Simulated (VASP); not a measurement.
Write the native input for VASP 6.6.1 that does the following.

| Property | Result |
| --- | --- |
| Task | single point |
| Functional | PBE |
| Potentials or basis | VASP PAW PBE potentials, release 64 (Cd, S) |
| Cutoff | 520 eV |
| k mesh | 5 × 5 × 2 |
| Occupations | gaussian, width 0.2 eV |
| Spin | no spin polarisation |
| Dipole correction | no |
| Further INCAR settings | ALGO = Normal; EDIFF = 1e-07; NBANDS = 43 |

The structure of Cd3S5 lies in POSCAR:

```
Cd3S5
1.0
    4.1021178597      0.0000000000      0.0000000000
   -2.0510589299      3.5525382759      0.0000000000
    0.0000000000      0.0000000000     12.4663773181
Cd S
3 5
Direct
    0.6666666667      0.3333333333      0.8763224103
    0.3333333333      0.6666666667      0.1236775897
    0.0000000000      0.0000000000      0.5000000000
    0.6666666667      0.3333333333      0.2264153928
    0.6666666667      0.3333333333      0.3944746709
    0.3333333333      0.6666666667      0.7735846072
    0.3333333333      0.6666666667      0.6055253291
    0.0000000000      0.0000000000      0.0000000000
```

One way to write it, as run:

INCAR

```
SYSTEM = Cd3S5
ALGO = Normal
EDIFF = 1E-7
ENCUT = 520
GGA = PE
ISIF = 2
ISMEAR = 0
LASPH = .TRUE.
LCHARG = .FALSE.
LREAL = .FALSE.
LWAVE = .FALSE.
NBANDS = 43
NELM = 60
PREC = Accurate
SIGMA = 0.2
```

KPOINTS

```
k-points
0
G
  5 5 2
  0 0 0
```

Potentials or basis: VASP PAW PBE potentials, release 64 (Cd, S).

Run with:

```bash
$ cat potpaw_PBE.64/Cd/POTCAR potpaw_PBE.64/S/POTCAR > POTCAR
$ mpirun -np 1 vasp_std > vasp.out
```

It gave:

The pressure is 0.4 GPa, the largest force is 0.087 eV/Å and the band gap on the k mesh is zero (bands 33 and 34 overlap by 0.26 eV).

Caveat: semilocal functionals underestimate gaps, and a narrow one can read as zero.

Run time: 110 s on 1 thread of Intel(R) Xeon(R) 6975P-C (Granite Rapids) (shared host), peak memory 0.31 GiB.
